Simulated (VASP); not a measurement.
Crystal: TiC.

```xyz
2
Lattice="0.0000 2.1593 2.1593 2.1593 0.0000 2.1593 2.1593 2.1593 0.0000" Properties=species:S:1:pos:R:3 pbc="T T T"
Ti    0.0000    0.0000    0.0000
C     2.1593    2.1593    2.1593
```

```yaml
Program: VASP 6.6.1
Task: relaxation of volume and atoms at fixed shape
Functional: LDA
Potentials_or_basis: VASP PAW LDA potentials, release 64 (Ti_sv, C)
Cutoff: 600 eV
k_mesh: 9 × 9 × 9
Occupations: gaussian, width 0.1 eV
Spin: no spin polarisation
```

At the start: pressure -9.9 GPa; volume 10.07 Å³/atom.

Task: Where does the relaxation end?

Result: Over 3 steps the energy falls by 12.1 meV/atom and the volume is 9.69 Å³/atom (-3.7 %); space group Fm-3m (No. 225, to 0.1 Å) before and after.

Step by step:
```csv
step,energy change (eV),largest force (eV/Å),pressure (GPa),volume (Å³)
1,0.0000,0.0000,-9.92,20.14
2,0.0255,0.0000,16.53,18.37
3,-0.0242,0.0000,-0.14,19.39
```

Final structure:
```
CELL_PARAMETERS angstrom
0.00000 2.13227 2.13227
2.13227 0.00000 2.13227
2.13227 2.13227 0.00000
ATOMIC_POSITIONS crystal
Ti 0.00000 0.00000 0.00000
C 0.50000 0.50000 0.50000
```

The LDA cell relaxation behind this (2 atoms in its input) took 28 s of wall time on one MPI rank of Intel Xeon 8481C. Launch command: `mpirun -np 1 vasp_std > vasp.out`. The host was shared, so the time is rough.
